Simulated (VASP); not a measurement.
# BN (F-43m) in VASP: single point with LDA

Aim: the single point of BN with LDA.

Program: VASP 6.6.1. These are calculated values, not measurements. Logs are shortened: lines on timing, memory, paths and dates and some standing lists are left out, and cuts for length are marked.

## 1. The cell of the first run

Symmetry: F-43m, No. 216, cubic system. The conventional cell has a = 3.580 Å, b = 3.580 Å, c = 3.580 Å, α = 90.00°, β = 90.00°, γ = 90.00°. Within 2.1 Å of B (site symmetry -43m) lie 4 N at 1.55 Å. N (site symmetry -43m) has 4 B at 1.55 Å within 2.1 Å.

## 2. Single point, LDA

INCAR reads:

```
SYSTEM = BN
PREC     = Accurate       ! precision mode
ENCUT    = 1330           ! plane-wave cutoff, eV
EDIFF    = 1E-6           ! SCF threshold, eV
ISMEAR   = 0              ! smearing method
SIGMA    = 0.02           ! smearing width, eV
LREAL    = .False.        ! projectors in reciprocal space
LASPH    = .True.         ! aspherical terms in the spheres
NELM     = 120            ! most SCF steps
ALGO     = Normal         ! electronic algorithm
ISIF     = 2              ! what is computed and relaxed
LWAVE    = .False.        ! write WAVECAR
LCHARG   = .True.         ! write CHGCAR
GGA      = CA             ! functional
LELF     = .True.         ! ELF
LVHAR    = .True.       
NBANDS   = 11             ! bands
GGA_COMPAT= .False.
```

KPOINTS reads:

```
regular mesh
0
Gamma
  10 10 10
  0 0 0
```

POSCAR reads:

```
BN
1.0
    0.0000000000      1.7899044698      1.7899044698
    1.7899044698      0.0000000000      1.7899044698
    1.7899044698      1.7899044698      0.0000000000
B N
1 1
Direct
    0.0000000000      0.0000000000      0.0000000000
    0.2500000000      0.2500000000      0.2500000000
```

Potentials or basis: VASP PAW LDA potentials, release 64 (B_h, N_h).

Run with:

```sh
> cat potpaw_LDA.64/B_h/POTCAR potpaw_LDA.64/N_h/POTCAR > POTCAR
> mpirun -np 1 vasp_std > vasp.out
```

OUTCAR:

```text
SYSTEM = BN
   PREC = Accurate
   ENCUT = 1330
   EDIFF = 1E-6
   ISMEAR = 0
   LREAL = .False.
   LASPH = .True.
   NELM = 120
   ISIF = 2
   GGA = CA

 ion  position               nearest neighbor table
   1  0.000  0.000  0.000-
   2  0.250  0.250  0.250-

  LATTYP: Found a face centered cubic cell.
 ALAT       =     3.5798089396

  Lattice vectors:

 A1 = (   0.0000000000,   1.7899044698,   1.7899044698)
 A2 = (   1.7899044698,   0.0000000000,   1.7899044698)
 A3 = (   1.7899044698,   1.7899044698,   0.0000000000)

Analysis of symmetry for initial positions (statically):
=====================================================================
 Subroutine PRICEL returns:
 Original cell was already a primitive cell.

 Routine SETGRP: Setting up the symmetry group for a
 face centered cubic supercell.

 Subroutine GETGRP returns: Found 24 space group operations
 (whereof 24 operations were pure point group operations)
 out of a pool of 48 trial point group operations.

The static configuration has the point symmetry T_d .

Analysis of symmetry for dynamics (positions and initial velocities):
=====================================================================
 Subroutine PRICEL returns:
 Original cell was already a primitive cell.

 Routine SETGRP: Setting up the symmetry group for a
 face centered cubic supercell.

 Subroutine GETGRP returns: Found 24 space group operations
 (whereof 24 operations were pure point group operations)
 out of a pool of 48 trial point group operations.

The dynamic configuration has the point symmetry T_d .

 Subroutine INISYM returns: Found 24 space group operations
 (whereof 24 operations are pure point group operations),
 and found     1 'primitive' translations

----------------------------------------------------------------------------------------

                                     Primitive cell

  volume of cell :      11.4688

  direct lattice vectors                    reciprocal lattice vectors
     0.000000000  1.789904470  1.789904470    -0.279344517  0.279344517  0.279344517
     1.789904470  0.000000000  1.789904470     0.279344517 -0.279344517  0.279344517
     1.789904470  1.789904470  0.000000000     0.279344517  0.279344517 -0.279344517

  length of vectors
     2.531307177  2.531307177  2.531307177     0.483838897  0.483838897  0.483838897

  position of ions in fractional coordinates (direct lattice)
     0.000000000  0.000000000  0.000000000
     0.250000000  0.250000000  0.250000000

[... 78 lines left out ...]
   EDIFFG = 0.1E-04   stopping-criterion for IOM
   NSW    =      0    number of steps for IOM
   IBRION =     -1    ionic relax: 0-MD 1-quasi-New 2-CG
   NFREE  =      0    steps in history (QN), initial steepest desc. (CG)
   ISIF   =      2    stress and relaxation
   ISYM   =      2    0-nonsym 1-usesym 2-fastsym
   POTIM  = 0.5000    time-step for ionic-motion
   TEBEG  =    0.0;   TEEND  =   0.0 temperature during run
   PSTRESS=    0.0 pullay stress
   NELECT =       8.0000    total number of electrons
   NUPDOWN=      -1.0000    fix difference up-down
   EMIN   =  10.00;   EMAX   =-10.00  energy-range for DOS
   EFERMI =   0.00;   METHOD = LEGACY
   ISMEAR =     0;   SIGMA  =   0.02  broadening in eV -4-tet -1-fermi 0-gaus
   EFERMI_NEDOS =   21; number of points for ismear=-14 and -15
   IALGO  =     38    algorithm
   IMIX   =      4    mixing-type and parameters
     AMIX     =   0.40;   BMIX     =  1.00
     AMIX_MAG =   1.60;   BMIX_MAG =  1.00
  volume/ion in A,a.u.               =       5.73        38.70
  Fermi-wavevector in a.u.,A,eV,Ry     =   1.451883  2.743661 28.680598  2.107964
  Thomas-Fermi vector in A             =   2.569329
   LORBIT       =      0    0 simple, 1 ext, 2 COOP (PROOUT), +10 PAW based schemes
   GGA     = CA    functional components
   LHFCALC =     F    Hartree Fock is set to
   AEXX    =    0.0000 exact exchange contribution
   IVDW    =     0    specifies the selected vdW correction
   LEPSILON=     F    determine dielectric tensor
   LRPA    =     F    only Hartree local field effects (RPA)
 non-spin polarized calculation
 Gauss-broadening in eV      SIGMA  =   0.02
  energy-cutoff  :     1330.00
  volume of cell :       11.47
 maximum number of plane-waves:      1295
   NGX = 15   NGY = 15   NGZ = 15

 number of electron       8.0000000 magnetization

 Free energy of the ion-electron system (eV)
  ---------------------------------------------------
  ext. energy  EPLUGINS =         0.00000000
  ---------------------------------------------------
  free energy    TOTEN  =       -19.42111636 eV

  energy without entropy =      -19.42111636  energy(sigma->0) =      -19.42111636

 E-fermi :   9.4582     XC(G=0): -13.4113

 val. band max:        9.2642299566   @ k =   0.0000   0.0000   0.0000
 cond. band min:      13.6466202232   @ k =   0.5000   0.5000   0.0000
 fundamental gap:      4.3823902666
 Fermi energy:         9.4582119608

 k-point     1 :       0.0000    0.0000    0.0000
  band No.  band energies     occupation
      1     -11.1421      2.00000
      2       9.2642      2.00000
      3       9.2642      2.00000
      4       9.2642      2.00000
      5      18.0900      0.00000
      6      18.0900      0.00000
      7      18.0900      0.00000
      8      20.1833      0.00000
      9      34.3164      0.00000
     10      37.4013      0.00000
     11      37.4013      0.00000
[... 309 lines left out ...]
 k-point    24 :       0.4000    0.3000    0.0000
  band No.  band energies     occupation
      1      -7.2341      2.00000
      2       2.4345      2.00000
      3       4.6085      2.00000
      4       5.0469      2.00000
      5      15.3424      0.00000
      6      19.9950      0.00000
      7      24.9727      0.00000
      8      25.0151      0.00000
      9      29.1783      0.00000
     10      36.6779      0.00000
     11      41.4032      0.00000

 [... further k-points ...]
[... 5 lines left out ...]
  --------------------------------------------------------------------------------------
  -------------------------------------------------------------------------------------
  Total        0.0681712      0.0681712      0.0681712      0.0000000      0.0000000     -0.0000000
  in kB        9.5233956      9.5233956      9.5233956      0.0000000      0.0000000     -0.0000000
  external PRESSURE =       9.5233956 kB  Pullay stress =       0.0000000 kB

 VOLUME and BASIS-vectors are now :
 -----------------------------------------------------------------------------
  energy-cutoff  :     1330.00
  volume of cell :       11.47
      direct lattice vectors                 reciprocal lattice vectors
     0.000000000  1.789904470  1.789904470    -0.279344517  0.279344517  0.279344517
     1.789904470  0.000000000  1.789904470     0.279344517 -0.279344517  0.279344517
     1.789904470  1.789904470  0.000000000     0.279344517  0.279344517 -0.279344517

 POSITION                                       TOTAL-FORCE (eV/Angst)
 -----------------------------------------------------------------------------------
      0.00000      0.00000      0.00000        -0.000000     -0.000000     -0.000000
      0.89495      0.89495      0.89495         0.000000      0.000000      0.000000
 -----------------------------------------------------------------------------------
    total drift:                                0.000000      0.000000     -0.000000

  FREE ENERGIE OF THE ION-ELECTRON SYSTEM (eV)
  ---------------------------------------------------
  free  energy   TOTEN  =       -19.4211163590 eV

  energy  without entropy=      -19.4211163590  energy(sigma->0) =      -19.42111636
```

OSZICAR:

```text
N       E                     dE             d eps       ncg     rms          rms(c)
DAV:   1     0.271478387532E+02    0.27148E+02   -0.82064E+03  1034   0.151E+03
DAV:   2    -0.186818189979E+02   -0.45830E+02   -0.43249E+02  1357   0.217E+02
DAV:   3    -0.205402185885E+02   -0.18584E+01   -0.18540E+01  1244   0.381E+01
DAV:   4    -0.205456355208E+02   -0.54169E-02   -0.54166E-02  1147   0.248E+00
DAV:   5    -0.205456501057E+02   -0.14585E-04   -0.14585E-04  1225   0.131E-01    0.624E+00
DAV:   6    -0.195534639082E+02    0.99219E+00   -0.31469E+00  1052   0.996E+00    0.241E+00
DAV:   7    -0.194495477255E+02    0.10392E+00   -0.14190E-01  1199   0.304E+00    0.121E+00
DAV:   8    -0.194211979491E+02    0.28350E-01   -0.44331E-02  1166   0.140E+00    0.138E-01
DAV:   9    -0.194211422549E+02    0.55694E-04   -0.19968E-03  1151   0.330E-01    0.642E-02
DAV:  10    -0.194211157113E+02    0.26544E-04   -0.12534E-04  1157   0.978E-02    0.765E-03
DAV:  11    -0.194211163590E+02   -0.64773E-06   -0.48362E-06  1138   0.202E-02
   1 F= -.19421116E+02 E0= -.19421116E+02  d E =-.472368E-45
```

stdout:

```text
POSCAR found type information on POSCAR B N
 POSCAR found :  2 types and       2 ions
 scaLAPACK will be used
 LDA part: xc-table for (Slater(with rela. corr.)+CA(PZ))
 , standard interpolation
 POSCAR, INCAR and KPOINTS ok, starting setup
 FFT: planning ... GRIDC
 FFT: planning ... GRID_SOFT
 FFT: planning ... GRID
 WAVECAR not read
 entering main loop
```

Wall time 19 s (1 thread of AMD EPYC 7R13 (Zen 3), shared host); peak memory 0.12 GiB.

Results:

| Property | Result |
| --- | --- |
| Free energy | -19.4211 eV |
| Pressure | 1.0 GPa |
| Band gap on the k mesh | 4.38 eV (least direct gap 8.83 eV) |

Levels at points of the mesh, in eV from the valence-band top:
| k point | band 1 | band 2 | band 3 | band 4 | band 5 | band 6 | band 7 | band 8 | band 9 |
| --- | --- | --- | --- | --- | --- | --- | --- | --- | --- |
| (0.00, 0.00, 0.00) | -20.41 | 0.00 | 0.00 | 0.00 | 8.83 | 8.83 | 8.83 | 10.92 | 25.05 |
| (0.50, 0.00, 0.00) | -15.98 | -10.99 | -2.00 | -2.00 | 10.60 | 10.73 | 10.73 | 15.31 | 23.51 |
| (0.50, 0.50, 0.00) | -14.56 | -9.08 | -5.07 | -5.07 | 4.38 | 9.32 | 18.15 | 18.15 | 21.01 |
